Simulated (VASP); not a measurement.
# NbTe (Fm-3m) in VASP: further runs

NbTe is run at these levels: PBE; tasks: relaxation of cell and atoms, single point.

Program: VASP 6.6.1. These are calculated values, not measurements. Logs are shortened: lines on timing, memory, paths and dates and some standing lists are left out, and cuts for length are marked.

### Step 1. The cell of the first run

The structure is cubic, space group Fm-3m (No. 225). Conventional cell: a = 6.028 Å, b = 6.028 Å, c = 6.028 Å, α = 90.00°, β = 90.00°, γ = 90.00°. Nb (site symmetry m-3m) has 6 Te at 3.01 Å within 4.0 Å. Te (site symmetry m-3m) has 6 Nb at 3.01 Å within 4.0 Å.

The cell was generated, and may not be a known phase.

### Step 2. Relaxation of cell and atoms, PBE

INCAR reads:

```
PREC = Accurate ; ENCUT = 500
EDIFF = 1E-7 ; ISMEAR = 0
SIGMA = 0.1 ; LREAL = False
LASPH = True ; NELM = 120
ALGO = Normal ; ISIF = 3
LWAVE = False ; LCHARG = False
GGA = PE ; IBRION = 2
NSW = 90 ; EDIFFG = -0.04
GGA_COMPAT = False ; NELMIN = 4
```

KPOINTS reads:

```
Automatic mesh
0
Gamma
  6 6 6
```

POSCAR reads:

```
NbTe
1.0
    0.0000000000      3.0138963000      3.0138963000
    3.0138963000      0.0000000000      3.0138963000
    3.0138963000      3.0138963000      0.0000000000
Nb Te
1 1
Direct
    0.0000000000      0.0000000000      0.0000000000
    0.5000000000      0.5000000000      0.5000000000
```

Potentials or basis: VASP PAW PBE potentials, release 64 (Nb_sv, Te).

Run with:

```bash
> cat potpaw_PBE.64/Nb_sv/POTCAR potpaw_PBE.64/Te/POTCAR > POTCAR
> mpirun -np 1 vasp_std > vasp.out
```

OUTCAR:

```text
PREC = Accurate
   ENCUT = 500
   EDIFF = 1E-7
   ISMEAR = 0
   LREAL = False
   LASPH = True
   NELM = 120
   ISIF = 3
   GGA = PE
   IBRION = 2
   NSW = 90
   EDIFFG = -0.04
   NELMIN = 4

 ion  position               nearest neighbor table
   1  0.000  0.000  0.000-   2 3.01   2 3.01   2 3.01   2 3.01   2 3.01   2 3.01
   2  0.500  0.500  0.500-   1 3.01   1 3.01   1 3.01   1 3.01   1 3.01   1 3.01

  LATTYP: Found a face centered cubic cell.
 ALAT       =     6.0277926000

  Lattice vectors:

 A1 = (   0.0000000000,   3.0138963000,   3.0138963000)
 A2 = (   3.0138963000,   0.0000000000,   3.0138963000)
 A3 = (   3.0138963000,   3.0138963000,   0.0000000000)

Analysis of symmetry for initial positions (statically):
=====================================================================
 Subroutine PRICEL returns:
 Original cell was already a primitive cell.

 Routine SETGRP: Setting up the symmetry group for a
 face centered cubic supercell.

 Subroutine GETGRP returns: Found 48 space group operations
 (whereof 48 operations were pure point group operations)
 out of a pool of 48 trial point group operations.

The static configuration has the point symmetry O_h .

Analysis of symmetry for dynamics (positions and initial velocities):
=====================================================================
 Subroutine PRICEL returns:
 Original cell was already a primitive cell.

 Routine SETGRP: Setting up the symmetry group for a
 face centered cubic supercell.

 Subroutine GETGRP returns: Found 48 space group operations
 (whereof 48 operations were pure point group operations)
 out of a pool of 48 trial point group operations.

The dynamic configuration has the point symmetry O_h .

 Subroutine INISYM returns: Found 48 space group operations
 (whereof 48 operations are pure point group operations),
 and found     1 'primitive' translations

----------------------------------------------------------------------------------------

                                     Primitive cell

  volume of cell :      54.7539

  direct lattice vectors                    reciprocal lattice vectors
     0.000000000  3.013896300  3.013896300    -0.165898210  0.165898210  0.165898210
     3.013896300  0.000000000  3.013896300     0.165898210 -0.165898210  0.165898210
     3.013896300  3.013896300  0.000000000     0.165898210  0.165898210 -0.165898210

  length of vectors
     4.262293023  4.262293023  4.262293023     0.287344128  0.287344128  0.287344128

  position of ions in fractional coordinates (direct lattice)
     0.000000000  0.000000000  0.000000000
     0.500000000  0.500000000  0.500000000

  ion indices of the primitive-cell ions
   primitive index   ion index
                 1           1
                 2           2

----------------------------------------------------------------------------------------

 KPOINTS: Automatic mesh

Automatic generation of k-mesh.
 Grid dimensions read from file:
 generate k-points for:    6    6    6

 Generating k-lattice:

  Cartesian coordinates                     Fractional coordinates (reciprocal lattice)
    -0.027649702  0.027649702  0.027649702     0.166666667  0.000000000  0.000000000
     0.027649702 -0.027649702  0.027649702     0.000000000  0.166666667  0.000000000
     0.027649702  0.027649702 -0.027649702     0.000000000  0.000000000  0.166666667

  Length of vectors
     0.047890688  0.047890688  0.047890688

  Shift w.r.t. Gamma in fractional coordinates (k-lattice)
     0.000000000  0.000000000  0.000000000

 Subroutine IBZKPT returns following result:
 ===========================================

 Found     16 irreducible k-points:

 Following reciprocal coordinates:
            Coordinates               Weight
  0.000000  0.000000  0.000000      1.000000
  0.166667  0.000000  0.000000      8.000000
  0.333333  0.000000  0.000000      8.000000
  0.500000  0.000000  0.000000      4.000000
  0.166667  0.166667  0.000000      6.000000
  0.333333  0.166667  0.000000     24.000000
[... 8 lines left out ...]
 -0.333333  0.333333  0.166667     24.000000
 -0.333333  0.500000  0.166667     12.000000
   k-points           NKPTS =     16   k-points in BZ     NKDIM =     16   number of bands    NBANDS=     13
   number of dos      NEDOS =    301   number of ions     NIONS =      2
   total plane-waves  NPLWV =  32768
   dimension x,y,z NGX =    32 NGY =   32 NGZ =   32
   dimension x,y,z NGXF=    64 NGYF=   64 NGZF=   64
   ions per type =               1   1
   NGX,Y,Z   is equivalent  to a cutoff of  12.48, 12.48, 12.48 a.u.
   NGXF,Y,Z  is equivalent  to a cutoff of  24.96, 24.96, 24.96 a.u.
 SYSTEM =  unknown system
   PREC   = accura    normal or accurate (medium, high low for compatibility)
   ISTART =      0    job   : 0-new  1-cont  2-samecut
   ICHARG =      2    charge: 1-file 2-atom 10-const
   ISPIN  =      1    spin polarized calculation?
   LNONCOLLINEAR =      F non collinear calculations
   LSORBIT =      F    spin-orbit coupling
   LASPH  =      T    aspherical Exc in radial PAW
   ENCUT  =  500.0 eV  36.75 Ry    6.06 a.u.   7.77  7.77  7.77*2*pi/ulx,y,z
   NELM   =    120;   NELMIN=  4; NELMDL= -5     # of ELM steps
   EDIFF  = 0.1E-06   stopping-criterion for ELM
   LREAL  =      F    real-space projection
   EDIFFG = -.4E-01   stopping-criterion for IOM
   NSW    =     90    number of steps for IOM
   IBRION =      2    ionic relax: 0-MD 1-quasi-New 2-CG
   NFREE  =      1    steps in history (QN), initial steepest desc. (CG)
   ISIF   =      3    stress and relaxation
   ISYM   =      2    0-nonsym 1-usesym 2-fastsym
   POTIM  = 0.5000    time-step for ionic-motion
   TEBEG  =    0.0;   TEEND  =   0.0 temperature during run
   PSTRESS=    0.0 pullay stress
   NELECT =      19.0000    total number of electrons
   NUPDOWN=      -1.0000    fix difference up-down
   EMIN   =  10.00;   EMAX   =-10.00  energy-range for DOS
   EFERMI =   0.00;   METHOD = LEGACY
   ISMEAR =     0;   SIGMA  =   0.10  broadening in eV -4-tet -1-fermi 0-gaus
   EFERMI_NEDOS =   21; number of points for ismear=-14 and -15
   IALGO  =     38    algorithm
   IMIX   =      4    mixing-type and parameters
     AMIX     =   0.40;   BMIX     =  1.00
     AMIX_MAG =   1.60;   BMIX_MAG =  1.00
  volume/ion in A,a.u.               =      27.38       184.75
  Fermi-wavevector in a.u.,A,eV,Ry     =   1.150415  2.173968 18.006682  1.323454
  Thomas-Fermi vector in A             =   2.287079
   LORBIT       =      0    0 simple, 1 ext, 2 COOP (PROOUT), +10 PAW based schemes
   GGA     = PE    functional components
   LHFCALC =     F    Hartree Fock is set to
   AEXX    =    0.0000 exact exchange contribution
   IVDW    =     0    specifies the selected vdW correction
   LEPSILON=     F    determine dielectric tensor
   LRPA    =     F    only Hartree local field effects (RPA)
 conjugate gradient relaxation of ions
 non-spin polarized calculation
 Gauss-broadening in eV      SIGMA  =   0.10
  energy-cutoff  :      500.00
  volume of cell :       54.75
 maximum number of plane-waves:      1411
   NGX = 15   NGY = 15   NGZ = 15

--------------------------------------- Ionic step        1  -------------------------------------------

 number of electron      18.9999998 magnetization

 Free energy of the ion-electron system (eV)
  ---------------------------------------------------
  ext. energy  EPLUGINS =         0.00000000
  ---------------------------------------------------
  free energy    TOTEN  =       -12.21530567 eV

  energy without entropy =      -12.19885029  energy(sigma->0) =      -12.20707798

 E-fermi :   8.1722     XC(G=0): -10.2075

 val. band max:        8.1292263245   @ k =   0.3333   0.0000   0.0000
 cond. band min:       8.2064000154   @ k =  -0.3333   0.1667   0.0000
 fundamental gap:      0.0771736909
 Fermi energy:         8.1721882632

 k-point     1 :       0.0000    0.0000    0.0000
  band No.  band energies     occupation
      1     -47.5913      2.00000
      2     -23.6407      2.00000
      3     -23.6407      2.00000
      4     -23.6407      2.00000
      5      -4.7167      2.00000
      6       6.5657      2.00000
      7       6.5657      2.00000
      8       6.5657      2.00000
      9       7.1684      2.00000
     10       7.1684      2.00000
     11       7.1684      2.00000
     12       7.3969      2.00000
     13       7.3969      2.00000

 k-point     2 :       0.1667    0.0000    0.0000
  band No.  band energies     occupation
      1     -47.5909      2.00000
      2     -23.6489      2.00000
      3     -23.6412      2.00000
      4     -23.6412      2.00000
      5      -4.4926      2.00000
      6       4.8091      2.00000
      7       5.4599      2.00000
      8       5.4599      2.00000
      9       7.4329      2.00000
     10       7.4329      2.00000
     11       7.6494      2.00000
[... 318 lines left out ...]
 POSITION                                       TOTAL-FORCE (eV/Angst)
 -----------------------------------------------------------------------------------
      0.00000      0.00000      0.00000        -0.000000      0.000000     -0.000000
      2.84496      2.84496      2.84496         0.000000     -0.000000      0.000000
 -----------------------------------------------------------------------------------
    total drift:                                0.000000     -0.000000     -0.000000

  FREE ENERGIE OF THE ION-ELECTRON SYSTEM (eV)
  ---------------------------------------------------
  free  energy   TOTEN  =       -12.6083402295 eV

  energy  without entropy=      -12.6009680794  energy(sigma->0) =      -12.60465415

--------------------------------------- Ionic step        4  -------------------------------------------

 number of electron      18.9999999 magnetization

 Free energy of the ion-electron system (eV)
  ---------------------------------------------------
  ext. energy  EPLUGINS =         0.00000000
  ---------------------------------------------------
  free energy    TOTEN  =       -12.60853023 eV

  energy without entropy =      -12.60124650  energy(sigma->0) =      -12.60488837

 E-fermi :  10.4379     XC(G=0): -11.0363

 val. band max:       10.4027033651   @ k =   0.3333   0.0000   0.0000
 cond. band min:      10.5036510063   @ k =  -0.3333   0.1667   0.0000
 fundamental gap:      0.1009476412
 Fermi energy:        10.4379361407

 k-point     1 :       0.0000    0.0000    0.0000
  band No.  band energies     occupation
      1     -45.1356      2.00000
      2     -21.2310      2.00000
      3     -21.2310      2.00000
      4     -21.2310      2.00000
      5      -3.3931      2.00000
      6       8.9131      2.00000
      7       8.9131      2.00000
      8       8.9131      2.00000
      9       9.0433      2.00000
     10       9.0433      2.00000
     11       9.0433      2.00000
     12       9.4325      2.00000
     13       9.4325      2.00000

 k-point     2 :       0.1667    0.0000    0.0000
  band No.  band energies     occupation
      1     -45.1346      2.00000
      2     -21.2508      2.00000
      3     -21.2317      2.00000
      4     -21.2317      2.00000
      5      -3.0790      2.00000
      6       6.7248      2.00000
      7       7.3484      2.00000
      8       7.3484      2.00000
      9       9.3981      2.00000
     10       9.3981      2.00000
     11       9.8327      2.00000
[... 246 lines left out ...]
 POSITION                                       TOTAL-FORCE (eV/Angst)
 -----------------------------------------------------------------------------------
     -0.00000      2.84158      2.84158         0.000000     -0.000000     -0.000000
      2.84158      2.84158      2.84158        -0.000000      0.000000      0.000000
 -----------------------------------------------------------------------------------
    total drift:                               -0.000000     -0.000000     -0.000000

  FREE ENERGIE OF THE ION-ELECTRON SYSTEM (eV)
  ---------------------------------------------------
  free  energy   TOTEN  =       -12.6085302349 eV

  energy  without entropy=      -12.6012464965  energy(sigma->0) =      -12.60488837

 reached required accuracy - stopping structural energy minimisation
```

It took 38 s on 1 thread of Intel Xeon (Emerald Rapids), shared host; peak memory 0.19 GiB.

Results:

| Item | Value |
| --- | --- |
| Free energy | -12.6085 eV |
| Relaxed volume | 22.94 Å³/atom |
| Relaxed cell | a = 4.019 Å, b = 4.019 Å, c = 4.019 Å, α = 60.00°, β = 60.00°, γ = 60.00° |
| Space group after relaxing (to 0.1 Å) | Fm-3m (No. 225) |
| Energy gained by relaxing | 196.6 meV/atom |
| Ionic steps | 4 |
| Pressure after relaxing | 0.0 GPa |

The path:
```tsv
step	energy change (eV)	largest force (eV/Å)	pressure (GPa)	volume (Å³)
1	0.0000	0.0000	-11.97	54.75
2	-0.0883	0.0000	19.13	40.09
3	-0.3930	0.0000	-0.36	46.05
4	-0.3932	0.0000	0.00	45.89
```

Final structure:
```
CELL_PARAMETERS angstrom
0.00000 2.84158 2.84158
2.84158 0.00000 2.84158
2.84158 2.84158 0.00000
ATOMIC_POSITIONS crystal
Nb 0.00000 0.00000 0.00000
Te 0.50000 0.50000 0.50000
```

Levels at points of the mesh, in eV from the Fermi level:
```csv
k point,band 7,band 8,band 9,band 10,band 11,band 12,band 13
"(0.00, 0.00, 0.00)",-1.52,-1.52,-1.39,-1.39,-1.39,-1.01,-1.01
"(0.50, 0.00, 0.00)",-4.59,-4.59,0.22,0.22,0.67,2.25,4.83
"(0.50, 0.50, 0.00)",-3.22,-3.22,-2.84,-0.25,0.83,0.83,1.11
```

Caveat: the volume moved by over 15 % at a fixed basis, so the end points are rough; the highest band is partly filled, so the run has too few bands; spin-orbit coupling is left out, which moves the levels of the heavy elements.

### Step 3. Single point, PBE

This run uses another cell than the first one, of 23.12 Å³/atom.

INCAR reads:

```
PREC     = Accurate       # precision mode
ENCUT    = 500            # plane-wave cutoff, eV
EDIFF    = 1E-6           # SCF threshold, eV
ISMEAR   = 0              # smearing method
SIGMA    = 0.1            # smearing width, eV
LREAL    = F              # projectors in reciprocal space
LASPH    = T              # aspherical terms in the spheres
NELM     = 120            # most SCF steps
ALGO     = Normal         # electronic algorithm
ISIF     = 2              # what is computed and relaxed
LWAVE    = F              # write WAVECAR
LCHARG   = T              # write CHGCAR
GGA      = PE             # functional
LELF     = T              # ELF
LVHAR    = T            
NBANDS   = 16             # bands
GGA_COMPAT= F
```

KPOINTS reads:

```
regular mesh
0
Gamma
  16 16 16
```

POSCAR reads:

```
NbTe
1.0
    0.0000000000      2.8488507370      2.8488507370
    2.8488507370      0.0000000000      2.8488507370
    2.8488507370      2.8488507370      0.0000000000
Nb Te
1 1
Direct
    0.0000000000      0.0000000000      0.0000000000
    0.5000000000      0.5000000000      0.5000000000
```

Potentials or basis: VASP PAW PBE potentials, release 64 (Nb_sv, Te).

Run with:

```bash
> cat potpaw_PBE.64/Nb_sv/POTCAR potpaw_PBE.64/Te/POTCAR > POTCAR
> mpirun -np 1 vasp_std > vasp.out
```

Wall time 2.2 min (1 thread of Intel Xeon 8481C, shared host); peak memory 0.25 GiB.

Results (log left out):

```
Free energy            : -12.5831 eV
Pressure               : -0.2 GPa
Band gap on the k mesh : zero (an odd number of electrons rules out a gap without spin polarisation)
```

Levels at points of the mesh, in eV from the Fermi level:
| k point | band 6 | band 7 | band 8 | band 9 | band 10 | band 11 | band 12 | band 13 |
| --- | --- | --- | --- | --- | --- | --- | --- | --- |
| (0.00, 0.00, 0.00) | -1.54 | -1.54 | -1.54 | -1.42 | -1.42 | -1.42 | -1.04 | -1.04 |
| (0.50, 0.00, 0.00) | -7.04 | -4.58 | -4.58 | 0.17 | 0.17 | 0.62 | 2.22 | 4.74 |
| (0.50, 0.50, 0.00) | -5.64 | -3.23 | -3.23 | -2.84 | -0.29 | 0.77 | 0.77 | 1.06 |

Caveat: spin-orbit coupling is left out, which moves the levels of the heavy elements; an odd number of electrons without spin polarisation forces a metal; a magnetic or distorted state may lie lower.

### Step 4. Single point, PBE

INCAR reads:

```
SYSTEM = NbTe
ALGO     = Normal         ! electronic algorithm
EDIFF    = 1E-6           ! SCF threshold, eV
ENCUT    = 500            ! plane-wave cutoff, eV
GGA      = PE             ! functional
GGA_COMPAT= .False.      
ISIF     = 2              ! what is computed and relaxed
ISMEAR   = 0              ! smearing method
LASPH    = .True.         ! aspherical terms in the spheres
LCHARG   = .False.        ! write CHGCAR
LREAL    = .False.        ! projectors in reciprocal space
LWAVE    = .False.        ! write WAVECAR
NBANDS   = 16             ! bands
NELM     = 120            ! most SCF steps
PREC     = Accurate       ! precision mode
SIGMA    = 0.1            ! smearing width, eV
```

KPOINTS reads:

```
k-points
0
Gamma
  6 6 6
  0 0 0
```

POSCAR reads:

```
NbTe
1.0
    0.0000000000      3.0138963000      3.0138963000
    3.0138963000      0.0000000000      3.0138963000
    3.0138963000      3.0138963000      0.0000000000
Nb Te
1 1
Direct
    0.0000000000      0.0000000000      0.0000000000
    0.5000000000      0.5000000000      0.5000000000
```

Run with:

```bash
> cat potpaw_PBE.64/Nb_sv/POTCAR potpaw_PBE.64/Te/POTCAR > POTCAR
> mpirun -np 1 vasp_std > vasp.out
```

It took 14 s on 1 thread of Intel Xeon 8481C, shared host; peak memory 0.17 GiB.

It converged, with:

```yaml
Free_energy: -12.2153 eV
Pressure: -12.0 GPa
Band_gap_on_the_k_mesh: zero (an odd number of electrons rules out a gap without spin polarisation)
```

Levels at points of the mesh, in eV from the Fermi level:
| k point | band 6 | band 7 | band 8 | band 9 | band 10 | band 11 | band 12 | band 13 | band 14 | band 15 |
| --- | --- | --- | --- | --- | --- | --- | --- | --- | --- | --- |
| (0.00, 0.00, 0.00) | -1.61 | -1.61 | -1.61 | -1.00 | -1.00 | -1.00 | -0.78 | -0.78 | 1.76 | 6.48 |
| (0.50, 0.00, 0.00) | -6.09 | -3.93 | -3.93 | 0.20 | 0.20 | 0.49 | 2.17 | 3.65 | 3.65 | 4.66 |
| (0.50, 0.50, 0.00) | -4.96 | -2.98 | -2.98 | -2.10 | -0.21 | 0.63 | 0.63 | 0.75 | 1.58 | 7.19 |

Caveat: the cell stands under tension; spin-orbit coupling is left out, which moves the levels of the heavy elements; an odd number of electrons without spin polarisation forces a metal; a magnetic or distorted state may lie lower.

### Step 5. Single point, PBE

This run uses another cell than the first one, of 23.00 Å³/atom.

INCAR reads:

```
SYSTEM = NbTe
PREC = Accurate ; ENCUT = 500
EDIFF = 1E-6 ; ISMEAR = 0
SIGMA = 0.1 ; LREAL = .False.
LASPH = .True. ; NELM = 120
ALGO = Normal ; ISIF = 2
LWAVE = .False. ; LCHARG = .False.
GGA = PE ; NBANDS = 16
GGA_COMPAT = .False.
```

KPOINTS reads:

```
Automatic mesh
0
Gamma
  6 6 6
  0 0 0
```

POSCAR reads:

```
NbTe
1.0
    0.0000000000      2.8436630671      2.8436630671
    2.8436630671      0.0000000000      2.8436630671
    2.8436630671      2.8436630671      0.0000000000
Nb Te
1 1
Direct
    0.0000000000      0.0000000000      0.0000000000
    0.5000000000      0.5000000000      0.5000000000
```

Run with:

```bash
> cat potpaw_PBE.64/Nb_sv/POTCAR potpaw_PBE.64/Te/POTCAR > POTCAR
> mpirun -np 1 vasp_std > vasp.out
```

Run time: 14 s. Hardware: 1 thread of Intel Xeon 8481C, shared host; peak memory 0.17 GiB.

The run converged. Its results:

| Quantity | Value |
| --- | --- |
| Free energy | -12.6063 eV |
| Pressure | -0.2 GPa |
| Band gap on the k mesh | zero (an odd number of electrons rules out a gap without spin polarisation) |

Levels at points of the mesh, in eV from the Fermi level:
| k point | band 8 | band 9 | band 10 | band 11 | band 12 | band 13 |
| --- | --- | --- | --- | --- | --- | --- |
| (0.00, 0.00, 0.00) | -1.53 | -1.39 | -1.39 | -1.39 | -1.00 | -1.00 |
| (0.50, 0.00, 0.00) | -4.58 | 0.22 | 0.22 | 0.67 | 2.25 | 4.82 |
| (0.50, 0.50, 0.00) | -3.22 | -2.83 | -0.25 | 0.83 | 0.83 | 1.11 |

Caveat: spin-orbit coupling is left out, which moves the levels of the heavy elements; an odd number of electrons without spin polarisation forces a metal; a magnetic or distorted state may lie lower.

[end of part 1 of 2]

The gap in the log of VASP goes by the Fermi energy; the results here count the filled bands.